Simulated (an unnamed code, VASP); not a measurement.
# Two plane-wave programs on SnSe2

POSCAR

```
SnSe2
1.0
    3.9886010530      0.0000000000      0.0000000000
   -1.9943005265      3.4542298374      0.0000000000
    0.0000000000      0.0000000000     30.0650267632
Sn Se
1 2
Direct
    0.0000000000      0.0000000000      0.2993511388
    0.3333333333      0.6666666667      0.3499932602
    0.6666666667      0.3333333333      0.2487090174
```

INCAR.step1

```
SYSTEM = SnSe2
ALGO = Normal
DIPOL = 0.5 0.5 0.299
EDIFF = 1E-5
ENCUT = 440
GGA = PE
GGA_COMPAT = .FALSE.
IDIPOL = 3
ISMEAR = -1
KPAR = 4
LASPH = .TRUE.
LCHARG = .FALSE.
LDIPOL = .TRUE.
LREAL = .FALSE.
LSORBIT = .TRUE.
LWAVE = .TRUE.
MAGMOM = 0 0 0 0 0 0 0 0 0
NBANDS = 39
NELM = 200
NELMDL = -8
PREC = Accurate
SIGMA = 0.02
```

File INCAR.step2:

```
SYSTEM = SnSe2
ALGO = Normal
DIPOL = 0.5 0.5 0.299
EDIFF = 1E-6
ENCUT = 440
GGA_COMPAT = .FALSE.
IDIPOL = 3
ISIF = 2
ISMEAR = -1
ISTART = 1
KPAR = 4
LASPH = .TRUE.
LCHARG = .FALSE.
LDIPOL = .TRUE.
LMIXTAU = .TRUE.
LORBIT = 11
LORBMOM = .TRUE.
LREAL = .FALSE.
LSORBIT = .TRUE.
LWAVE = .FALSE.
MAGMOM = 0 0 0 0 0 0 0 0 0
METAGGA = R2SCAN
NBANDS = 39
NELM = 200
PREC = Accurate
SIGMA = 0.02
```

The input KPOINTS:

```
k-points
0
G
  12 12 1
  0 0 0
```

Input for the unnamed code:

```yaml
crystal:
  lattice:
    - [3.988601053, 0.0, 0.0]
    - [-1.9943005265, 3.4542298374, 0.0]
    - [0.0, 0.0, 30.0650267632]
  atoms:
    - { symbol: Sn, position: [0.0, 0.0, 0.2993511388] }
    - { symbol: Se, position: [0.3333333333, 0.6666666667, 0.3499932602] }
    - { symbol: Se, position: [0.6666666667, 0.3333333333, 0.2487090174] }
  periodic: [true, true, false]
kpoints:
  mp_grid: { grid: [12, 12, 1] }
  band_path:
    path:
      - [0.0, 0.0, 0.0]
      - [0.5, 0.0, 0.0]
      - [0.3333333333, 0.3333333333, 0.0]
      - [0.0, 0.171875, 0.0]
      - [0.0, 0.5, 0.0]
    npoints: 1
hamiltonian:
  xc: r2scan
scf:
  occupations: { method: fermi_dirac, width: 0.02 }
  n_extra_bands: 8
magnetization:
  noncollinear: true
  spin_orbit: true
output:
  forces: true
  stress: true
  eigenvalues: true
```

Change from the starting cell: hydrostatic strain +4.0%.

Alike in both runs: task single point; functional r2SCAN; k mesh 12 × 12 × 1; occupations fermi-dirac, width 0.02 eV; non-collinear spin, spin-orbit coupling.

|  | VASP | unnamed code |
| --- | --- | --- |
| version | VASP 6.6.1 | unnamed code |
| potentials or method | VASP PAW PBE potentials, release 64 (Sn_d, Se) | plane waves, PAW |
| plane-wave cutoff (eV) | 440 | 500 |
| valence electrons in the cell | 26 | 46 |

The unnamed code gave:

- rms of the force components (eV/Å): 0.004

Task: Estimate VASP's values.

Result: rms of the force components (eV/Å): 0.009.

VASP's potentials were made for PBE, not for r2SCAN. Atom by atom the forces differ by 0.005 eV/Å (rms over components). VASP's potentials hold 26 valence electrons a cell and the unnamed code's 46, so a difference there can come from the potentials and not from the codes.

Time and hardware:

|  | unnamed code | VASP |
| --- | --- | --- |
| wall time | 22 s | not given |
| run on | 2 threads | 4 cores (one MPI rank each) |
| processor | AMD EPYC 7R13 (Zen 3) | virtual AMD Turin |
| GPUs | 1 NVIDIA H100 GPU | none |
| launch command | not recorded | `mpirun -np 4 vasp_ncl > vasp.out` |

Each run was timed once on a shared host, so it is rough. A time includes anything else that the run computed. The unnamed code was a development build. These times show the scale of the cost.
